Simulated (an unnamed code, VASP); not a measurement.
Mg2I: VASP beside the unnamed code

INCAR

```
PREC = Accurate ; ENCUT = 600
EDIFF = 1E-7 ; ISMEAR = 0
SIGMA = 0.1 ; LREAL = F
LASPH = T ; NELM = 80
ALGO = Normal ; ISIF = 3
LWAVE = F ; LCHARG = F
GGA = PE ; IBRION = 2
NSW = 90 ; EDIFFG = -0.04
```

File KPOINTS:

```
regular mesh
0
Gamma
  4 4 4
```

POSCAR

```
Mg2I
1.0
    4.1776864300      0.0000000000      0.0000000000
    0.0000000000      4.1776864300      0.0000000000
    0.0000000000      0.0000000000      4.7862114800
Mg I
2 1
Direct
    0.0000000000      0.5000000000      0.0000000000
    0.5000000000      0.0000000000      0.0000000000
    0.5000000000      0.5000000000      0.0000000000
```

Input for the unnamed code:

```yaml
crystal:
  lattice:
    - [4.17768643, 0.0, 0.0]
    - [0.0, 4.17768643, 0.0]
    - [0.0, 0.0, 4.78621148]
  atoms:
    - { symbol: Mg, position: [0.0, 0.5, 0.0] }
    - { symbol: Mg, position: [0.5, 0.0, 0.0] }
    - { symbol: I, position: [0.5, 0.5, 0.0] }
basis:
  ecutwfc: 420
kpoints:
  mp_grid: { grid: [4, 4, 4] }
hamiltonian:
  xc: pbe
scf:
  occupations: { method: gaussian, width: 0.1 }
  lower_state_search: "off"
output:
  forces: true
  stress: true
  eigenvalues: true
relax:
  adjacent_minimum: "off"
  f_tol: 0.04
  max_steps: 70
  cell: { stress_tol: 0.4 }
```

Alike in both runs: task relaxation of cell and atoms; functional PBE; k mesh 4 × 4 × 4; occupations gaussian, width 0.1 eV; no spin polarisation.

```csv
,VASP,unnamed code
version,VASP 6.6.1,unnamed code
potentials or method,"VASP PAW PBE potentials, release 64 (Mg, I), cutoff 600 eV","scalar-relativistic, plane waves, PAW"
valence electrons in the cell,11,37
```

|  | VASP | unnamed code | unnamed code less VASP |
| --- | --- | --- | --- |
| gap on the k mesh at the Fermi level, each at its own relaxed structure (eV) | none | none | - |
| relaxed volume (Å³/atom) | 47.17 | 46.23 | -0.941 |
| relaxed cell length with the largest relative difference (Å) | 6.247 | 6.160 | -0.0869 |

A gap of «none» marks a metal or a gap that the smearing closes. VASP's potentials hold 11 valence electrons a cell and the unnamed code's 37, so a difference there can come from the potentials and not from the codes.

The k mesh is coarse, so the values compare programs but aren't converged. Neither program's run includes spin-orbit coupling. Noted on VASP's run: the volume moved by over 15 %.

Run times:

- unnamed code: 21 s of wall time on 1 thread of an Intel Xeon 6975P-C (Granite Rapids), started by `dft run input.yaml --threads 1 --pin off --max-ram 2048MiB --backend cpu --events-out ev --progress --plain --runs-dir out`.

Each run was timed once on a host shared with other jobs, which can slow it. The unnamed code's time covers its whole relaxation, of 16 steps. The unnamed code was a development build.
